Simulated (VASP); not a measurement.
# SnTe in VASP: single point with PBE

Aim: the single point of SnTe with PBE.

All numbers are computed with VASP 6.6.1; they aren't measurements. Logs are shortened: lines on timing, memory, paths and dates and some standing lists are left out, and cuts for length are marked.

## 1. The cell of the first run

The cell holds a slab with vacuum, 8 atoms: a = 4.455 Å, b = 4.455 Å, c = 23.450 Å, α = 90.00°, β = 90.00°, γ = 90.00°.

## 2. Single point, PBE

Contents of INCAR:

```
SYSTEM = SnTe
PREC     = Accurate       ! precision mode
ENCUT    = 400            ! plane-wave cutoff, eV
EDIFF    = 1E-6           ! SCF threshold, eV
ISMEAR   = 0              ! smearing method
SIGMA    = 0.03           ! smearing width, eV
LREAL    = .False.        ! projectors in reciprocal space
LASPH    = .True.         ! aspherical terms in the spheres
NELM     = 120            ! most SCF steps
ALGO     = Normal         ! electronic algorithm
ISIF     = 2              ! what is computed and relaxed
LWAVE    = .False.        ! write WAVECAR
LCHARG   = .False.        ! write CHGCAR
LDIPOL   = .True.       
IDIPOL   = 3            
DIPOL    = 0.5 0.5 0.500
GGA      = PE             ! functional
NBANDS   = 50             ! bands
GGA_COMPAT= .False.      
NELMDL   = -8
```

Contents of KPOINTS:

```
Automatic mesh
0
Gamma
  6 6 1
  0 0 0
```

Contents of POSCAR:

```
SnTe
1.0
    4.4547727000      0.0000000000      0.0000000000
    0.0000000000      4.4547727000      0.0000000000
    0.0000000000      0.0000000000     23.4500000000
Sn Te
4 4
Direct
    0.0000000000      0.0000000000      0.3038893447
    0.5000000000      0.5000000000      0.4209509054
    0.0000000000      0.0000000000      0.5790495350
    0.5000000000      0.5000000000      0.6961106104
    0.5000000000      0.5000000000      0.2922246339
    0.0000000000      0.0000000000      0.4312324687
    0.5000000000      0.5000000000      0.5687671644
    0.0000000000      0.0000000000      0.7077753375
```

Potentials or basis: VASP PAW PBE potentials, release 64 (Sn_d, Te).

Launch:

```bash
cat potpaw_PBE.64/Sn_d/POTCAR potpaw_PBE.64/Te/POTCAR > POTCAR
mpirun -np 1 vasp_std > vasp.out
```

OUTCAR:

```text
SYSTEM = SnTe
   PREC = Accurate
   ENCUT = 400
   EDIFF = 1E-6
   ISMEAR = 0
   LREAL = .False.
   LASPH = .True.
   NELM = 120
   ISIF = 2
   GGA = PE
   NELMDL = -8

 ion  position               nearest neighbor table
   1  0.000  0.000  0.304-   6 2.99   5 3.16   5 3.16   5 3.16   5 3.16
   2  0.500  0.500  0.421-   5 3.02   6 3.16   6 3.16   6 3.16   6 3.16   7 3.47
   3  0.000  0.000  0.579-   8 3.02   7 3.16   7 3.16   7 3.16   7 3.16   6 3.47
   4  0.500  0.500  0.696-   7 2.99   8 3.16   8 3.16   8 3.16   8 3.16
   5  0.500  0.500  0.292-   2 3.02   1 3.16   1 3.16   1 3.16   1 3.16
   6  0.000  0.000  0.431-   1 2.99   2 3.16   2 3.16   2 3.16   2 3.16   3 3.47
   7  0.500  0.500  0.569-   4 2.99   3 3.16   3 3.16   3 3.16   3 3.16   2 3.47
   8  0.000  0.000  0.708-   3 3.02   4 3.16   4 3.16   4 3.16   4 3.16

  LATTYP: Found a simple tetragonal cell.
 ALAT       =     4.4547727000
 C/A-ratio  =     5.2640171742

  Lattice vectors:

 A1 = (   4.4547727000,   0.0000000000,   0.0000000000)
 A2 = (   0.0000000000,   4.4547727000,   0.0000000000)
 A3 = (   0.0000000000,   0.0000000000,  23.4500000000)

Analysis of symmetry for initial positions (statically):
=====================================================================
 Subroutine PRICEL returns:
 Original cell was already a primitive cell.

 Routine SETGRP: Setting up the symmetry group for a
 simple tetragonal supercell.

 Subroutine GETGRP returns: Found 16 space group operations
 (whereof  8 operations were pure point group operations)
 out of a pool of 16 trial point group operations.

The static configuration has the point symmetry C_4v.
 The point group associated with its full space group is D_4h.

Analysis of symmetry for dynamics (positions and initial velocities):
=====================================================================
 Subroutine PRICEL returns:
 Original cell was already a primitive cell.

 Routine SETGRP: Setting up the symmetry group for a
 simple tetragonal supercell.

 Subroutine GETGRP returns: Found 16 space group operations
 (whereof  8 operations were pure point group operations)
 out of a pool of 16 trial point group operations.

The dynamic configuration has the point symmetry C_4v.
 The point group associated with its full space group is D_4h.

 Subroutine INISYM returns: Found 16 space group operations
 (whereof  8 operations are pure point group operations),
 and found     1 'primitive' translations

----------------------------------------------------------------------------------------

                                     Primitive cell

  volume of cell :     465.3652

  direct lattice vectors                    reciprocal lattice vectors
     4.454772700  0.000000000  0.000000000     0.224478344  0.000000000  0.000000000
     0.000000000  4.454772700  0.000000000     0.000000000  0.224478344  0.000000000
     0.000000000  0.000000000 23.450000000     0.000000000  0.000000000  0.042643923

  length of vectors
     4.454772700  4.454772700 23.450000000     0.224478344  0.224478344  0.042643923

  position of ions in fractional coordinates (direct lattice)
     0.000000000  0.000000000  0.303889345
     0.500000000  0.500000000  0.420950905
     0.000000000  0.000000000  0.579049535
     0.500000000  0.500000000  0.696110610
     0.500000000  0.500000000  0.292224634
     0.000000000  0.000000000  0.431232469
     0.500000000  0.500000000  0.568767164
     0.000000000  0.000000000  0.707775338

  ion indices of the primitive-cell ions
   primitive index   ion index
                 1           1
                 2           2
                 3           3
                 4           4
                 5           5
                 6           6
                 7           7
                 8           8

----------------------------------------------------------------------------------------

 KPOINTS: Automatic mesh

Automatic generation of k-mesh.
 Grid dimensions read from file:
 generate k-points for:    6    6    1

 Generating k-lattice:

  Cartesian coordinates                     Fractional coordinates (reciprocal lattice)
     0.037413057  0.000000000  0.000000000     0.166666667  0.000000000  0.000000000
     0.000000000  0.037413057  0.000000000     0.000000000  0.166666667  0.000000000
     0.000000000  0.000000000  0.042643923     0.000000000  0.000000000  1.000000000

  Length of vectors
     0.037413057  0.037413057  0.042643923

  Shift w.r.t. Gamma in fractional coordinates (k-lattice)
     0.000000000  0.000000000  0.000000000

 Subroutine IBZKPT returns following result:
 ===========================================

 Found     10 irreducible k-points:

 Following reciprocal coordinates:
            Coordinates               Weight
  0.000000  0.000000  0.000000      1.000000
  0.166667  0.000000  0.000000      4.000000
  0.333333  0.000000  0.000000      4.000000
  0.500000  0.000000  0.000000      2.000000
  0.166667  0.166667  0.000000      4.000000
  0.333333  0.166667  0.000000      8.000000
  0.500000  0.166667  0.000000      4.000000
  0.333333  0.333333  0.000000      4.000000
  0.500000  0.333333  0.000000      4.000000
  0.500000  0.500000  0.000000      1.000000
   k-points           NKPTS =     10   k-points in BZ     NKDIM =     10   number of bands    NBANDS=     50
   number of dos      NEDOS =    301   number of ions     NIONS =      8
   total plane-waves  NPLWV = 144000
   dimension x,y,z NGX =    30 NGY =   30 NGZ =  160
   dimension x,y,z NGXF=    60 NGYF=   60 NGZF=  320
   ions per type =               4   4
   NGX,Y,Z   is equivalent  to a cutoff of  11.20, 11.20, 11.34 a.u.
   NGXF,Y,Z  is equivalent  to a cutoff of  22.39, 22.39, 22.69 a.u.
 SYSTEM =  SnTe
   PREC   = accura    normal or accurate (medium, high low for compatibility)
   ISTART =      0    job   : 0-new  1-cont  2-samecut
   ICHARG =      2    charge: 1-file 2-atom 10-const
   ISPIN  =      1    spin polarized calculation?
   LNONCOLLINEAR =      F non collinear calculations
   LSORBIT =      F    spin-orbit coupling
   LASPH  =      T    aspherical Exc in radial PAW
   ENCUT  =  400.0 eV  29.40 Ry    5.42 a.u.   7.26  7.26 38.24*2*pi/ulx,y,z
   NELM   =    120;   NELMIN=  2; NELMDL= -8     # of ELM steps
   EDIFF  = 0.1E-05   stopping-criterion for ELM
   LREAL  =      F    real-space projection
   EDIFFG = 0.1E-04   stopping-criterion for IOM
   NSW    =      0    number of steps for IOM
   IBRION =     -1    ionic relax: 0-MD 1-quasi-New 2-CG
   NFREE  =      0    steps in history (QN), initial steepest desc. (CG)
   ISIF   =      2    stress and relaxation
   ISYM   =      2    0-nonsym 1-usesym 2-fastsym
   POTIM  = 0.5000    time-step for ionic-motion
   TEBEG  =    0.0;   TEEND  =   0.0 temperature during run
   PSTRESS=    0.0 pullay stress
   NELECT =      80.0000    total number of electrons
   NUPDOWN=      -1.0000    fix difference up-down
   EMIN   =  10.00;   EMAX   =-10.00  energy-range for DOS
   EFERMI =   0.00;   METHOD = LEGACY
   ISMEAR =     0;   SIGMA  =   0.03  broadening in eV -4-tet -1-fermi 0-gaus
   EFERMI_NEDOS =   21; number of points for ismear=-14 and -15
   IALGO  =     38    algorithm
   IMIX   =      4    mixing-type and parameters
     AMIX     =   0.40;   BMIX     =  1.00
     AMIX_MAG =   1.60;   BMIX_MAG =  1.00
  volume/ion in A,a.u.               =      58.17       392.55
  Fermi-wavevector in a.u.,A,eV,Ry     =   0.910277  1.720174 11.273842  0.828604
  Thomas-Fermi vector in A             =   2.034420
   LORBIT       =      0    0 simple, 1 ext, 2 COOP (PROOUT), +10 PAW based schemes
   GGA     = PE    functional components
   LHFCALC =     F    Hartree Fock is set to
   AEXX    =    0.0000 exact exchange contribution
   IVDW    =     0    specifies the selected vdW correction
   LEPSILON=     F    determine dielectric tensor
   LRPA    =     F    only Hartree local field effects (RPA)
 non-spin polarized calculation
 Gauss-broadening in eV      SIGMA  =   0.03
  energy-cutoff  :      400.00
  volume of cell :      465.37
 maximum number of plane-waves:      8486
 NGX is ok and might be reduce to    30
   NGX = 15   NGY = 15   NGZ = 77

 number of electron      79.9999931 magnetization

 dipolmoment           0.000000      0.000000      0.000004 electrons x Angstroem

 Free energy of the ion-electron system (eV)
  ---------------------------------------------------
  ext. energy  EPLUGINS =         0.00000000
  ---------------------------------------------------
  free energy    TOTEN  =       -29.85982437 eV

  energy without entropy =      -29.85982437  energy(sigma->0) =      -29.85982437

 E-fermi :   1.7103     XC(G=0):  -5.6466

 val. band max:        1.5508167064   @ k =   0.5000   0.0000   0.0000
 cond. band min:       2.4386740255   @ k =   0.3333   0.0000   0.0000
 fundamental gap:      0.8878573190
 Fermi energy:         1.7102748026

 k-point     1 :       0.0000    0.0000    0.0000
  band No.  band energies     occupation
      1     -19.9771      2.00000
      2     -19.9767      2.00000
      3     -19.9487      2.00000
      4     -19.9487      2.00000
      5     -19.9486      2.00000
      6     -19.9485      2.00000
[... 42 lines left out ...]
     49       5.6646      0.00000
     50       5.6765      0.00000

 k-point     2 :       0.1667    0.0000    0.0000
  band No.  band energies     occupation
      1     -19.9754      2.00000
      2     -19.9751      2.00000
      3     -19.9492      2.00000
      4     -19.9491      2.00000
      5     -19.9490      2.00000
      6     -19.9489      2.00000
[... 416 lines left out ...]
 k-point    10 :       0.5000    0.5000    0.0000
  band No.  band energies     occupation
      1     -19.9710      2.00000
      2     -19.9709      2.00000
      3     -19.9555      2.00000
      4     -19.9554      2.00000
      5     -19.9518      2.00000
      6     -19.9518      2.00000
[... 42 lines left out ...]
     49       7.0785      0.00000
     50       7.0786      0.00000

------------------------ aborting loop because EDIFF is reached ----------------------------------------

 vacuum level on the upper side and lower side of the slab       (xc-potential included)        -0.157        -0.157

  FORCE on cell =-STRESS in cart. coord.  units (eV):
  Direction    XX          YY          ZZ          XY          YZ          ZX
  --------------------------------------------------------------------------------------
  -------------------------------------------------------------------------------------
  Total        3.6624775      3.6624775     -0.0053061      0.0000000      0.0000000      0.0000000
  in kB       12.6093179     12.6093179     -0.0182681      0.0000000      0.0000000      0.0000000
  external PRESSURE =       8.4001226 kB  Pullay stress =       0.0000000 kB

 VOLUME and BASIS-vectors are now :
 -----------------------------------------------------------------------------
  energy-cutoff  :      400.00
  volume of cell :      465.37
      direct lattice vectors                 reciprocal lattice vectors
     4.454772700  0.000000000  0.000000000     0.224478344  0.000000000  0.000000000
     0.000000000  4.454772700  0.000000000     0.000000000  0.224478344  0.000000000
     0.000000000  0.000000000 23.450000000     0.000000000  0.000000000  0.042643923

 POSITION                                       TOTAL-FORCE (eV/Angst)
 -----------------------------------------------------------------------------------
      0.00000      0.00000      7.12621         0.000000      0.000000     -0.006520
      2.22739      2.22739      9.87130         0.000000     -0.000000      0.008437
      0.00000      0.00000     13.57871         0.000000      0.000000     -0.008437
      2.22739      2.22739     16.32379         0.000000     -0.000000      0.006520
      2.22739      2.22739      6.85267         0.000000      0.000000     -0.008389
      0.00000      0.00000     10.11240         0.000000      0.000000      0.010578
      2.22739      2.22739     13.33759        -0.000000     -0.000000     -0.010578
      0.00000      0.00000     16.59733         0.000000     -0.000000      0.008389
 -----------------------------------------------------------------------------------
    total drift:                                0.000000      0.000000     -0.003102

  FREE ENERGIE OF THE ION-ELECTRON SYSTEM (eV)
  ---------------------------------------------------
  free  energy   TOTEN  =       -29.8598243733 eV

  energy  without entropy=      -29.8598243733  energy(sigma->0) =      -29.85982437

 vacuum level on the upper side and lower side of the slab         5.673         5.673
```

Wall time 5.5 min (1 thread of Intel Xeon 8481C, shared host); peak memory 0.43 GiB.

What came out:

- Free energy: -29.8598 eV
- Largest force: 0.011 eV/Å
- Band gap on the k mesh: 0.89 eV (least direct gap 0.89 eV)

Forces in eV/Å, atoms in the order of the input:
```
Sn   0.000  0.000 -0.007
Sn   0.000  0.000  0.008
Sn   0.000  0.000 -0.008
Sn   0.000  0.000  0.007
Te   0.000  0.000 -0.008
Te   0.000  0.000  0.011
Te   0.000  0.000 -0.011
Te   0.000  0.000  0.008
```

Levels at points of the mesh, in eV from the valence-band top:
```csv
k point,band 38,band 39,band 40,band 41,band 42,band 43
"(0.00, 0.00, 0.00)",-1.84,-1.15,-1.13,1.53,1.96,2.78
"(0.50, 0.00, 0.00)",-0.35,0.00,0.00,0.97,0.97,0.99
"(0.50, 0.50, 0.00)",-2.54,-1.36,-1.36,2.01,2.01,2.84
```

Caveat: spin-orbit coupling is left out, which moves the levels of the heavy elements.
